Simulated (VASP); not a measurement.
## B15As16H (a cell with a defect): single point with LDA

System: B15As16H (a cell with a defect).

```
B As H
1.0
    -4.80934    4.80934   -4.80934
     4.80934    4.80934    4.80934
     4.80934   -4.80934   -4.80934
B As H
15 16 1
Direct
  0.00241 0.00154 0.75086
  0.99516 0.24904 0.49833
  0.00116 0.50186 0.25177
  0.00423 0.75264 0.00225
  0.24896 0.99553 0.49815
  0.24806 0.24862 0.24381
  0.25462 0.50336 0.00478
  0.25137 0.75100 0.75213
  0.50160 0.00270 0.25074
  0.50272 0.25187 0.99919
  0.50284 0.75629 0.50445
  0.75241 0.00443 0.00155
  0.75640 0.25471 0.75245
  0.74966 0.50289 0.50134
  0.75271 0.75335 0.25385
  0.00014 0.00075 0.99776
  0.00531 0.25184 0.75228
  0.00213 0.50266 0.50260
  0.00110 0.74930 0.25023
  0.25271 0.00247 0.75151
  0.22805 0.22838 0.47722
  0.25189 0.50330 0.25475
  0.25383 0.75292 0.00250
  0.50303 0.00546 0.50131
  0.50207 0.25320 0.25169
  0.50564 0.50665 0.01028
  0.50553 0.75947 0.75486
  0.74891 0.00112 0.25024
  0.75325 0.25404 0.00185
  0.75999 0.50471 0.75632
  0.75224 0.75341 0.50366
  0.40839 0.40856 0.65519
```

| Quantity | Value |
| --- | --- |
| Program | VASP 6.6.1 |
| Task | single point |
| Functional | LDA |
| Potentials or basis | VASP PAW LDA potentials, release 64 (B, As, H) |
| Cutoff | 420 eV |
| k mesh | 1 × 1 × 1, shifted |
| Occupations | fermi-dirac, width 0.01 eV |
| Spin | no spin polarisation |
| Dipole correction | no |
| Further INCAR settings | LREAL = Auto; ALGO = Normal; EDIFF = 1e-06; NBANDS = 85 |

- Pressure: -4.1 GPa
- Largest force: 0.246 eV/Å

Forces on the atoms (eV/Å):
```
B   -0.002 -0.011 -0.002
B   -0.016 -0.012  0.010
B    0.004 -0.001 -0.001
B   -0.005  0.005  0.019
B   -0.011 -0.007  0.012
B   -0.006 -0.013  0.009
B   -0.010 -0.001  0.083
B    0.003  0.085 -0.013
B   -0.008  0.002  0.005
B    0.093 -0.001 -0.018
B   -0.105 -0.017 -0.007
B    0.004 -0.024 -0.006
B    0.004 -0.104  0.012
B    0.000  0.014 -0.098
B   -0.013 -0.011 -0.011
As  -0.014  0.018 -0.020
As   0.025  0.019 -0.005
As  -0.039  0.004  0.034
As   0.015 -0.017 -0.023
As   0.005 -0.022  0.041
As  -0.141 -0.146  0.139
As   0.004  0.025 -0.006
As   0.010 -0.021 -0.023
As   0.017  0.007 -0.027
As  -0.031 -0.040  0.001
As   0.024 -0.063 -0.096
As   0.112  0.033  0.078
As   0.024  0.015  0.020
As  -0.027  0.027 -0.003
As  -0.068  0.117 -0.004
As   0.022  0.010  0.024
H    0.131  0.130 -0.125
```

Stress tensor (GPa, compression positive):
```
-4.07  0.91 -0.67
 0.91 -4.33 -0.83
-0.67 -0.83 -3.99
```

Levels at points of the mesh, in eV from the Fermi level:
```csv
k point,band 59,band 60,band 61,band 62,band 63,band 64,band 65,band 66,band 67,band 68
"(0.25, 0.25, 0.25)",-1.31,-1.28,-1.26,-0.89,-0.01,0.01,2.02,2.11,2.12,2.14
```

Run time: 97 s on 1 thread of Intel Xeon 8259CL (shared host), peak memory 0.33 GiB.

Caveat: the k points lie up to 0.92 Å⁻¹ apart, too coarse for converged energies, forces and pressures.
